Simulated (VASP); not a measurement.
A run of VASP 6.6.1:

File INCAR:

```
SYSTEM = PbS
ALGO = Normal ; EDIFF = 1E-8
ENCUT = 520 ; ISIF = 2
ISMEAR = 0 ; LASPH = .TRUE.
LCHARG = .FALSE. ; LEPSILON = .TRUE.
LREAL = .FALSE. ; LWAVE = .FALSE.
NELM = 100 ; PREC = Accurate
SIGMA = 0.01
```

The input KPOINTS:

```
k-points
0
G
  2 4 4
  0 0 0
```

Contents of POSCAR:

```
PbS
1.0
   11.2982770800      0.0000000000      0.0000000000
    0.0000000000      3.0043750300      3.0061807900
    0.0000000000     -3.0043750300      3.0061807900
Pb S
2 2
Direct
    0.6245814000      0.2566380300      0.7566380300
    0.3754186000      0.7566380300      0.2566380300
    0.6136752500      0.7643619700      0.2643619700
    0.3863247500      0.2643619700      0.7643619700
```

Potentials or basis: VASP PAW LDA potentials, release 64 (Pb_d, S).

Run with:

```console
$ cat potpaw_LDA.64/Pb_d/POTCAR potpaw_LDA.64/S/POTCAR > POTCAR
$ mpirun -np 1 vasp_std > vasp.out
```

Hardware: 1 thread of Intel(R) Xeon(R) Platinum 8259CL CPU @ 2.50GHz (Skylake/Cascade Lake), on a shared host.

Q: How long does it take, and how much memory?

A: Run time: 14 min on 1 thread of Intel(R) Xeon(R) Platinum 8259CL CPU @ 2.50GHz (Skylake/Cascade Lake) (shared host), peak memory 0.44 GiB. Counts: scf iterations 180, k points 14.
